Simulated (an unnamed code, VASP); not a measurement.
Ti: VASP beside the unnamed code

```
Ti
1.0
     0.00000    2.06045    2.03000
     2.06045    0.00000    2.03000
     2.06045    2.06045    0.00000
Ti
1
Direct
  0.00000 0.00000 0.00000
```

Change from the starting cell: strain +0.015 along x and y, +0.000 along z, atoms carried along.

Alike in both runs: task single point; functional r2SCAN; k mesh 20 × 20 × 20; occupations gaussian, width 0.15 eV; no spin polarisation.

```csv
,VASP,unnamed code
version,VASP 6.6.1,unnamed code
potentials or method,"VASP PAW PBE potentials, release 64 (Ti_sv)","scalar-relativistic, plane waves, PAW"
plane-wave cutoff (eV),520,500
valence electrons in the cell,12,12
```

The unnamed code gave:

- gap on the k mesh at the Fermi level (eV): none
- pressure (GPa): 0.8
- traceless stress, the component that is largest in VASP (GPa): 0.35

Problem. Which values does VASP return?

Solution. gap on the k mesh at the Fermi level (eV): none; pressure (GPa): 1.3; traceless stress, the component that is largest in VASP (GPa): 0.35.

VASP's potentials were made for PBE, not for r2SCAN. A gap of «none» marks a metal or a gap that the smearing closes. With one functional, cell and mesh, what is left measures potentials, basis and numerics.

Time and hardware:

|  | VASP | unnamed code |
| --- | --- | --- |
| wall time | not given | 12 s |
| run on | 1 core | 1 thread |
| processor | Intel Xeon Platinum 8488C (Sapphire Rapids) | Arm Neoverse V2 |
| launch command | `mpirun -np 1 vasp_std > vasp.out` | `dft run input.yaml --threads 1 --pin off --max-ram 2560MiB --backend cpu --events-out ev --progress --plain --runs-dir out` |

Each time is that of a single run on a shared host, so it is rough. A time includes anything else that the run computed. The unnamed code was a development build. These times show the scale of the cost.
